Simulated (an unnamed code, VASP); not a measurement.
**One calculation of Ge, two programs**

File INCAR:

```
SYSTEM = Ge
PREC = Accurate
ENCUT = 520
EDIFF = 1E-6
ISMEAR = -1
SIGMA = 0.05
LREAL = .FALSE.
LASPH = .TRUE.
NELM = 60
ALGO = Normal
ISIF = 2
LWAVE = .FALSE.
LCHARG = .FALSE.
GGA = PS
NBANDS = 36
```

The input KPOINTS:

```
regular mesh
0
G
  11 11 6
  0 0 0
```

Contents of POSCAR:

```
Ge
1.0
    3.8776582678      0.0000000000      0.0000000000
   -1.9388291339      3.3581505672      0.0000000000
    0.0000000000      0.0000000000      6.5993779500
Ge
4
Direct
    0.6666666667      0.3333333333      0.0629012500
    0.3333333333      0.6666666667      0.5629012500
    0.6666666667      0.3333333333      0.4370987500
    0.3333333333      0.6666666667      0.9370987500
```

Input for the unnamed code:

```yaml
crystal:
  lattice:
    - [3.8776582678, 0.0, 0.0]
    - [-1.9388291339, 3.3581505672, 0.0]
    - [0.0, 0.0, 6.59937795]
  atoms:
    - { symbol: Ge, position: [0.6666666667, 0.3333333333, 0.06290125] }
    - { symbol: Ge, position: [0.3333333333, 0.6666666667, 0.56290125] }
    - { symbol: Ge, position: [0.6666666667, 0.3333333333, 0.43709875] }
    - { symbol: Ge, position: [0.3333333333, 0.6666666667, 0.93709875] }
kpoints:
  mp_grid: { grid: [11, 11, 6] }
  band_path:
    path:
      - [0.0, 0.0, 0.0]
      - [0.5, 0.0, 0.0]
      - [0.3333333333, 0.3333333333, 0.0]
      - [0.0, 0.0, 0.0]
      - [0.0, 0.0, 0.5]
      - [0.5, 0.0, 0.5]
      - [0.3333333333, 0.3333333333, 0.5]
      - [0.0, 0.0, 0.5]
      - [0.5, 0.0, 0.5]
    npoints: 5
scf:
  occupations: { method: fermi_dirac, width: 0.05 }
hamiltonian:
  xc: pbesol
  pseudopotentials: { kind: all_electron, lapw: { basis_error: 0.001 } }
output:
  forces: true
  stress: true
  eigenvalues: true
```

Change from the starting cell: equal xx and yy strain of -3 %.

Alike in both runs: task single point; functional PBEsol; k mesh 11 × 11 × 6; occupations fermi-dirac, width 0.05 eV; no spin polarisation.

|  | VASP | unnamed code |
| --- | --- | --- |
| version | VASP 6.6.1 | unnamed code |
| potentials or method | VASP PAW PBE potentials, release 64 (Ge_d), cutoff 520 eV | all-electron LAPW, scalar-relativistic |

The unnamed code gave:

```
pressure (GPa)                                                : 4.8
traceless stress, the component that is largest in VASP (GPa) : -4.13
rms of the force components (eV/Å)                            : 0.206
```

**Question.** What did VASP give for the same quantities?

**Answer.** Pressure (GPa): 4.6; traceless stress, the component that is largest in VASP (GPa): -4.14; rms of the force components (eV/Å): 0.204.

VASP's potentials were made for PBE, not for PBEsol. Atom by atom the forces differ by 0.002 eV/Å (rms over components). The unnamed code ran all-electron here, and VASP with PAW potentials.

How long it took:

- unnamed code: 80 s of wall time on 1 thread of an Intel Xeon Platinum 8375C (Ice Lake), started by `dft run input.yaml --threads 1 --pin off --max-ram 6144MiB --backend cpu --events-out ev --progress --plain --runs-dir out`.

Each run was timed once on a shared host, so it is rough. A run may also have computed things that aren't shown. The unnamed code was a development build. These times show the scale of the cost.
